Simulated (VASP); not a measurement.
# Os (Fm-3m) in VASP: a series of runs

Os is run at these levels: LDA; tasks: relaxation of cell and atoms.

Program: VASP 6.6.1. These are calculated values, not measurements. Logs are shortened: lines on timing, memory, paths and dates and some standing lists are left out, and cuts for length are marked.

### Step 1. The cell of the first run

The structure is cubic, space group Fm-3m (No. 225). Conventional cell: a = 3.890 Å, b = 3.890 Å, c = 3.890 Å, α = 90.00°, β = 90.00°, γ = 90.00°. Within 3.6 Å of Os (site symmetry m-3m) lie 12 Os at 2.75 Å.

This isn't the form of Os at room conditions, which is hcp.

### Step 2. Relaxation of cell and atoms, LDA, target pressure 10 GPa, at which the enthalpy is minimised

INCAR

```
  PREC = Accurate
  ENCUT = 600
  EDIFF = 1E-7
  ISMEAR = -1
  SIGMA = 0.05
  LREAL = False
  LASPH = True
  NELM = 120
  ALGO = Normal
  ISIF = 3
  LWAVE = False
  LCHARG = False
  IBRION = 2
  NSW = 50
  EDIFFG = -0.01
  PSTRESS = 100.0
  GGA_COMPAT = False
  NELMIN = 4
```

KPOINTS

```
regular mesh
0
Gamma
  9 9 9
```

POSCAR

```
Os
1.0
    0.0000000000      1.9450000000      1.9450000000
    1.9450000000      0.0000000000      1.9450000000
    1.9450000000      1.9450000000      0.0000000000
Os
1
Direct
    0.0000000000      0.0000000000      0.0000000000
```

Potentials or basis: VASP PAW LDA potentials, release 64 (Os).

Command:

```sh
> cat potpaw_LDA.64/Os/POTCAR > POTCAR
> mpirun -np 1 vasp_std > vasp.out
```

OUTCAR:

```text
PREC = Accurate
   ENCUT = 600
   EDIFF = 1E-7
   ISMEAR = -1
   LREAL = False
   LASPH = True
   NELM = 120
   ISIF = 3
   IBRION = 2
   NSW = 50
   EDIFFG = -0.01
   PSTRESS = 100.0
   NELMIN = 4

 ion  position               nearest neighbor table
   1  0.000  0.000  0.000-

  LATTYP: Found a face centered cubic cell.
 ALAT       =     3.8900000000

  Lattice vectors:

 A1 = (   0.0000000000,   1.9450000000,   1.9450000000)
 A2 = (   1.9450000000,   0.0000000000,   1.9450000000)
 A3 = (   1.9450000000,   1.9450000000,   0.0000000000)

Analysis of symmetry for initial positions (statically):
=====================================================================
 Subroutine PRICEL returns:
 Original cell was already a primitive cell.

 Routine SETGRP: Setting up the symmetry group for a
 face centered cubic supercell.

 Subroutine GETGRP returns: Found 48 space group operations
 (whereof 48 operations were pure point group operations)
 out of a pool of 48 trial point group operations.

The static configuration has the point symmetry O_h .

Analysis of symmetry for dynamics (positions and initial velocities):
=====================================================================
 Subroutine PRICEL returns:
 Original cell was already a primitive cell.

 Routine SETGRP: Setting up the symmetry group for a
 face centered cubic supercell.

 Subroutine GETGRP returns: Found 48 space group operations
 (whereof 48 operations were pure point group operations)
 out of a pool of 48 trial point group operations.

The dynamic configuration has the point symmetry O_h .

 Subroutine INISYM returns: Found 48 space group operations
 (whereof 48 operations are pure point group operations),
 and found     1 'primitive' translations

----------------------------------------------------------------------------------------

                                     Primitive cell

  volume of cell :      14.7160

  direct lattice vectors                    reciprocal lattice vectors
     0.000000000  1.945000000  1.945000000    -0.257069409  0.257069409  0.257069409
     1.945000000  0.000000000  1.945000000     0.257069409 -0.257069409  0.257069409
     1.945000000  1.945000000  0.000000000     0.257069409  0.257069409 -0.257069409

  length of vectors
     2.750645379  2.750645379  2.750645379     0.445257277  0.445257277  0.445257277

  position of ions in fractional coordinates (direct lattice)
     0.000000000  0.000000000  0.000000000

  ion indices of the primitive-cell ions
   primitive index   ion index
                 1           1

----------------------------------------------------------------------------------------

 KPOINTS: regular mesh

Automatic generation of k-mesh.
 Grid dimensions read from file:
 generate k-points for:    9    9    9

 Generating k-lattice:

  Cartesian coordinates                     Fractional coordinates (reciprocal lattice)
    -0.028563268  0.028563268  0.028563268     0.111111111  0.000000000  0.000000000
     0.028563268 -0.028563268  0.028563268     0.000000000  0.111111111  0.000000000
     0.028563268  0.028563268 -0.028563268     0.000000000  0.000000000  0.111111111

  Length of vectors
     0.049473031  0.049473031  0.049473031

  Shift w.r.t. Gamma in fractional coordinates (k-lattice)
     0.000000000  0.000000000  0.000000000

 Subroutine IBZKPT returns following result:
 ===========================================

 Found     35 irreducible k-points:

 Following reciprocal coordinates:
            Coordinates               Weight
  0.000000  0.000000  0.000000      1.000000
  0.111111  0.000000  0.000000      8.000000
  0.222222  0.000000  0.000000      8.000000
  0.333333  0.000000  0.000000      8.000000
  0.444444  0.000000  0.000000      8.000000
  0.111111  0.111111  0.000000      6.000000
[... 16 lines left out ...]
 -0.333333  0.333333  0.000000     12.000000
  0.444444  0.444444  0.000000      6.000000
 [... further k-points ...]
   k-points           NKPTS =     35   k-points in BZ     NKDIM =     35   number of bands    NBANDS=      8
   number of dos      NEDOS =    301   number of ions     NIONS =      1
   total plane-waves  NPLWV =  13824
   dimension x,y,z NGX =    24 NGY =   24 NGZ =   24
   dimension x,y,z NGXF=    48 NGYF=   48 NGZF=   48
   ions per type =               1
   NGX,Y,Z   is equivalent  to a cutoff of  14.51, 14.51, 14.51 a.u.
   NGXF,Y,Z  is equivalent  to a cutoff of  29.01, 29.01, 29.01 a.u.
 SYSTEM =  unknown system
   PREC   = accura    normal or accurate (medium, high low for compatibility)
   ISTART =      0    job   : 0-new  1-cont  2-samecut
   ICHARG =      2    charge: 1-file 2-atom 10-const
   ISPIN  =      1    spin polarized calculation?
   LNONCOLLINEAR =      F non collinear calculations
   LSORBIT =      F    spin-orbit coupling
   LASPH  =      T    aspherical Exc in radial PAW
   ENCUT  =  600.0 eV  44.10 Ry    6.64 a.u.   5.49  5.49  5.49*2*pi/ulx,y,z
   NELM   =    120;   NELMIN=  4; NELMDL= -5     # of ELM steps
   EDIFF  = 0.1E-06   stopping-criterion for ELM
   LREAL  =      F    real-space projection
   EDIFFG = -.1E-01   stopping-criterion for IOM
   NSW    =     50    number of steps for IOM
   IBRION =      2    ionic relax: 0-MD 1-quasi-New 2-CG
   NFREE  =      1    steps in history (QN), initial steepest desc. (CG)
   ISIF   =      3    stress and relaxation
   ISYM   =      2    0-nonsym 1-usesym 2-fastsym
   POTIM  = 0.5000    time-step for ionic-motion
   TEBEG  =    0.0;   TEEND  =   0.0 temperature during run
   PSTRESS=  100.0 pullay stress
   NELECT =       8.0000    total number of electrons
   NUPDOWN=      -1.0000    fix difference up-down
   EMIN   =  10.00;   EMAX   =-10.00  energy-range for DOS
   EFERMI =   0.00;   METHOD = LEGACY
   ISMEAR =    -1;   SIGMA  =   0.05  broadening in eV -4-tet -1-fermi 0-gaus
   EFERMI_NEDOS =   21; number of points for ismear=-14 and -15
   IALGO  =     38    algorithm
   IMIX   =      4    mixing-type and parameters
     AMIX     =   0.40;   BMIX     =  1.00
     AMIX_MAG =   1.60;   BMIX_MAG =  1.00
  volume/ion in A,a.u.               =      14.72        99.31
  Fermi-wavevector in a.u.,A,eV,Ry     =   1.336109  2.524880 24.288947  1.785187
  Thomas-Fermi vector in A             =   2.464761
   LORBIT       =      0    0 simple, 1 ext, 2 COOP (PROOUT), +10 PAW based schemes
   GGA     = CA    functional components
   LHFCALC =     F    Hartree Fock is set to
   AEXX    =    0.0000 exact exchange contribution
   IVDW    =     0    specifies the selected vdW correction
   LEPSILON=     F    determine dielectric tensor
   LRPA    =     F    only Hartree local field effects (RPA)
 conjugate gradient relaxation of ions
 non-spin polarized calculation
  energy-cutoff  :      600.00
  volume of cell :       14.72
 maximum number of plane-waves:       531
 NGX is ok and might be reduce to    24

--------------------------------------- Ionic step        1  -------------------------------------------

 number of electron       8.0000000 magnetization

 Free energy of the ion-electron system (eV)
  ---------------------------------------------------
  ext. energy  EPLUGINS =         0.00000000
  ---------------------------------------------------
  free energy    TOTEN  =       -12.44803117 eV

  energy without entropy =      -12.44318908  energy(sigma->0) =      -12.44561012

------------------------ aborting loop because EDIFF is reached ----------------------------------------

  FORCE on cell =-STRESS in cart. coord.  units (eV):
  Direction    XX          YY          ZZ          XY          YZ          ZX
  --------------------------------------------------------------------------------------
  -------------------------------------------------------------------------------------
  Total       -2.3056238     -2.3056238     -2.3056238      0.0000000      0.0000000      0.0000000
  in kB     -251.0210935   -251.0210935   -251.0210935      0.0000000      0.0000000      0.0000000
  external PRESSURE =    -351.0210935 kB  Pullay stress =     100.0000000 kB

 VOLUME and BASIS-vectors are now :
 -----------------------------------------------------------------------------
  energy-cutoff  :      600.00
  volume of cell :       14.72
      direct lattice vectors                 reciprocal lattice vectors
     0.000000000  1.945000000  1.945000000    -0.257069409  0.257069409  0.257069409
     1.945000000  0.000000000  1.945000000     0.257069409 -0.257069409  0.257069409
     1.945000000  1.945000000  0.000000000     0.257069409  0.257069409 -0.257069409
[... 81 lines left out ...]
  FREE ENERGIE OF THE ION-ELECTRON SYSTEM (eV)
  ---------------------------------------------------
  free  energy   TOTEN  =       -12.5261979191 eV

  energy  without entropy=      -12.5221947890  energy(sigma->0) =      -12.52419635

  enthalpy is  TOTEN    =       -11.6696090594 eV   P V=        0.8565888597

--------------------------------------- Ionic step        4  -------------------------------------------

 number of electron       8.0000001 magnetization

 E-fermi :   9.8856     XC(G=0): -14.3399

 val. band max:        9.8298990085   @ k =  -0.3333   0.4444   0.1111
 cond. band min:       9.9984543015   @ k =  -0.4444   0.3333   0.0000
 fundamental gap:      0.1685552930
 Fermi energy:         9.8855550395

 k-point     1 :       0.0000    0.0000    0.0000
  band No.  band energies     occupation
      1      -1.2925      2.00000
      2       6.5584      2.00000
      3       6.5584      2.00000
      4       6.5584      2.00000
      5       9.7718      1.81359
      6       9.7718      1.81359
      7      24.0062      0.00000
      8      29.9726      0.00000

 k-point     2 :       0.1111    0.0000    0.0000
  band No.  band energies     occupation
      1      -0.7090      2.00000
      2       6.2312      2.00000
      3       6.8093      2.00000
      4       6.8093      2.00000
      5       9.6039      1.99288
      6       9.6039      1.99288
      7      25.0629      0.00000
      8      27.7879      0.00000
[... 270 lines left out ...]
  FREE ENERGIE OF THE ION-ELECTRON SYSTEM (eV)
  ---------------------------------------------------
  free  energy   TOTEN  =       -12.5230389674 eV

  energy  without entropy=      -12.5191392463  energy(sigma->0) =      -12.52108911

  enthalpy is  TOTEN    =       -11.6745118251 eV   P V=        0.8485271424

--------------------------------------- Ionic step        5  -------------------------------------------

 number of electron       8.0000001 magnetization

 Free energy of the ion-electron system (eV)
  ---------------------------------------------------
  ext. energy  EPLUGINS =         0.00000000
  ---------------------------------------------------
  free energy    TOTEN  =       -12.51748992 eV

  energy without entropy =      -12.51367642  energy(sigma->0) =      -12.51558317

 E-fermi :  10.0144     XC(G=0): -14.3859

 val. band max:        9.9573980236   @ k =  -0.3333   0.4444   0.1111
 cond. band min:      10.1289235115   @ k =  -0.4444   0.3333   0.0000
 fundamental gap:      0.1715254880
 Fermi energy:        10.0144152147

 k-point     1 :       0.0000    0.0000    0.0000
  band No.  band energies     occupation
      1      -1.2372      2.00000
      2       6.6486      2.00000
      3       6.6486      2.00000
      4       6.6486      2.00000
      5       9.9025      1.80718
      6       9.9025      1.80718
      7      24.1263      0.00000
      8      30.1428      0.00000

 k-point     2 :       0.1111    0.0000    0.0000
  band No.  band energies     occupation
      1      -0.6484      2.00000
      2       6.3171      2.00000
      3       6.9023      2.00000
      4       6.9023      2.00000
      5       9.7315      1.99305
      6       9.7315      1.99305
      7      25.1951      0.00000
      8      27.9501      0.00000
[... 264 lines left out ...]
 POSITION                                       TOTAL-FORCE (eV/Angst)
 -----------------------------------------------------------------------------------
      0.00000      0.00000      0.00000        -0.000000      0.000000     -0.000000
 -----------------------------------------------------------------------------------
    total drift:                               -0.000000      0.000000      0.000000

  FREE ENERGIE OF THE ION-ELECTRON SYSTEM (eV)
  ---------------------------------------------------
  free  energy   TOTEN  =       -12.5174899184 eV

  energy  without entropy=      -12.5136764219  energy(sigma->0) =      -12.51558317

  enthalpy is  TOTEN    =       -11.6758192180 eV   P V=        0.8416707003

 reached required accuracy - stopping structural energy minimisation
```

It took 21 s on 1 thread of Intel Xeon 8259CL, shared host; peak memory 0.16 GiB.

Results:

```yaml
Free_energy: -12.5175 eV
Relaxed_volume: 13.49 Å³/atom
Relaxed_cell: a = 2.672 Å, b = 2.672 Å, c = 2.672 Å, α = 60.00°, β = 60.00°, γ = 60.00°
Space_group_after_relaxing_to_0.1_Å: Fm-3m (No. 225)
Energy_change_on_relaxing_the_run_minimises_the_enthalpy: -69.5 meV/atom
Ionic_steps: 5
Pressure_after_relaxing: 10.1 GPa
Band_gap_on_the_k_mesh: zero (bands 4 and 5 overlap by 3.81 eV)
```

Step by step:
| step | energy change (eV) | largest force (eV/Å) | pressure (GPa) | volume (Å³) |
| --- | --- | --- | --- | --- |
| 1 | 0.0000 | 0.0000 | -25.10 | 14.72 |
| 2 | 5.5361 | 0.0000 | 547.96 | 8.86 |
| 3 | -0.0782 | 0.0000 | 1.75 | 13.72 |
| 4 | -0.0750 | 0.0000 | 6.14 | 13.59 |
| 5 | -0.0695 | 0.0000 | 10.08 | 13.49 |

Final structure:
```
CELL_PARAMETERS angstrom
0.00000 1.88918 1.88918
1.88918 0.00000 1.88918
1.88918 1.88918 0.00000
ATOMIC_POSITIONS crystal
Os 0.00000 0.00000 0.00000
```

Caveat: the cell is relaxed towards a set pressure, so the run minimises the enthalpy, not the energy; spin-orbit coupling is left out, which moves the levels of the heavy elements. Zero-point motion and thermal expansion aren't in these numbers.

### Step 3. Relaxation of cell and atoms, LDA, target pressure 20 GPa, at which the enthalpy is minimised

INCAR

```
PREC = Accurate
ENCUT = 600
EDIFF = 1E-7
ISMEAR = -1
SIGMA = 0.05
LREAL = False
LASPH = True
NELM = 120
ALGO = Normal
ISIF = 3
LWAVE = False
LCHARG = False
GGA = CA
IBRION = 2
NSW = 50
EDIFFG = -0.01
PSTRESS = 200.0
GGA_COMPAT = False
NELMIN = 4
```

KPOINTS is that of step 2.

POSCAR is that of step 2.

Potentials or basis: VASP PAW LDA potentials, release 64 (Os).

Command:

```sh
> cat potpaw_LDA.64/Os/POTCAR > POTCAR
> mpirun -np 1 vasp_std > vasp.out
```

Run time: 49 s. Hardware: 1 thread of Intel Xeon 8259CL, shared host; peak memory 0.16 GiB.

The run converged. Its results:

```yaml
Free_energy: -12.4936 eV
Relaxed_volume: 13.23 Å³/atom
Relaxed_cell: a = 2.655 Å, b = 2.655 Å, c = 2.655 Å, α = 60.00°, β = 60.00°, γ = 60.00°
Space_group_after_relaxing_to_0.1_Å: Fm-3m (No. 225)
Energy_change_on_relaxing_the_run_minimises_the_enthalpy: -45.6 meV/atom
Ionic_steps: 16
Pressure_after_relaxing: 20.0 GPa
Band_gap_on_the_k_mesh: zero (bands 4 and 5 overlap by 3.93 eV)
```

Step by step:
```tsv
step	energy change (eV)	largest force (eV/Å)	pressure (GPa)	volume (Å³)
1	0.0000	0.0000	-25.10	14.72
2	11.9361	0.0000	1055.40	7.54
3	-0.0760	0.0000	5.19	13.62
4	-0.0663	0.0000	11.79	13.44
5	-0.0448	0.0000	20.26	13.22
6	-0.0483	0.0000	19.09	13.25
7	-0.0481	0.0000	19.18	13.25
8	-0.0473	0.0000	19.44	13.24
9	-0.0472	0.0000	19.45	13.24
10	-0.0472	0.0000	19.46	13.24
11	-0.0471	0.0000	19.49	13.24
12	-0.0470	0.0000	19.54	13.24
13	-0.0467	0.0000	19.64	13.24
14	-0.0460	0.0000	19.85	13.23
15	-0.0448	0.0000	20.26	13.22
16	-0.0456	0.0000	20.00	13.23
```

Final structure:
```
Os
1.0
     0.00000    1.87716    1.87716
     1.87716    0.00000    1.87716
     1.87716    1.87716    0.00000
Os
1
Direct
  0.00000 0.00000 0.00000
```

Levels at points of the mesh, in eV from the Fermi level:
| k point | band 1 | band 2 | band 3 | band 4 | band 5 | band 6 | band 7 | band 8 |
| --- | --- | --- | --- | --- | --- | --- | --- | --- |
| (0.00, 0.00, 0.00) | -11.43 | -3.46 | -3.46 | -3.46 | -0.11 | -0.11 | 14.09 | 20.23 |

Caveat: the cell is relaxed towards a set pressure, so the run minimises the enthalpy, not the energy; spin-orbit coupling is left out, which moves the levels of the heavy elements. LDA usually gives volumes a few per cent too small.

The gap in the log of VASP goes by the Fermi energy; the results here count the filled bands.